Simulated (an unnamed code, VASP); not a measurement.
Sc2GaBiO2 in VASP and in the unnamed code

```
Sc Ga Bi O
1.0
     4.04547    0.00000    0.00000
    -2.02273    3.50348    0.00000
     0.00000    0.00000    8.61136
Sc Ga Bi O
2 1 1 2
Direct
  0.00000 0.00000 0.69660
  0.00000 0.00000 0.30340
  0.66667 0.33333 0.00000
  0.00000 0.00000 0.00000
  0.33333 0.66667 0.44400
  0.33333 0.66667 0.55600
```

Alike in both runs: task relaxation of cell and atoms; functional PBE; k mesh 3 × 3 × 2; occupations gaussian, width 0.15 eV; no spin polarisation.

|  | VASP | unnamed code |
| --- | --- | --- |
| version | VASP 6.6.1 | unnamed code |
| potentials or method | VASP PAW PBE potentials, release 64 (Sc_sv, Ga_d, Bi_d, O) | scalar-relativistic, plane waves, PAW |
| plane-wave cutoff (eV) | 600 | 420 |
| valence electrons in the cell | 62 | 62 |

```csv
,VASP,unnamed code,unnamed code less VASP
"gap on the k mesh at the Fermi level, each at its own relaxed structure (eV)",none,none,-
relaxed volume (Å³/atom),23.06,23.00,-0.061
relaxed length of the cell vector where the two differ most in proportion (Å),9.688,9.670,-0.0188
```

A gap of «none» marks a metal or a gap that the smearing closes.

The k mesh is coarse, so the values compare programs but aren't converged. Neither program's run includes spin-orbit coupling. Noted on VASP's run: the standard files for N, O and F lose accuracy on very short bonds.

Cost of the runs:

- unnamed code: 157 s of wall time on 1 thread of an Intel Xeon at 2.5 GHz (Skylake/Cascade Lake), started by `dft run input.yaml --threads 1 --pin off --max-ram 2560MiB --backend cpu --events-out ev --progress --plain --runs-dir out`.

Each run was timed once on a host shared with other jobs, which can slow it. The unnamed code's time covers its whole relaxation, of 15 steps. The unnamed code was a development build.
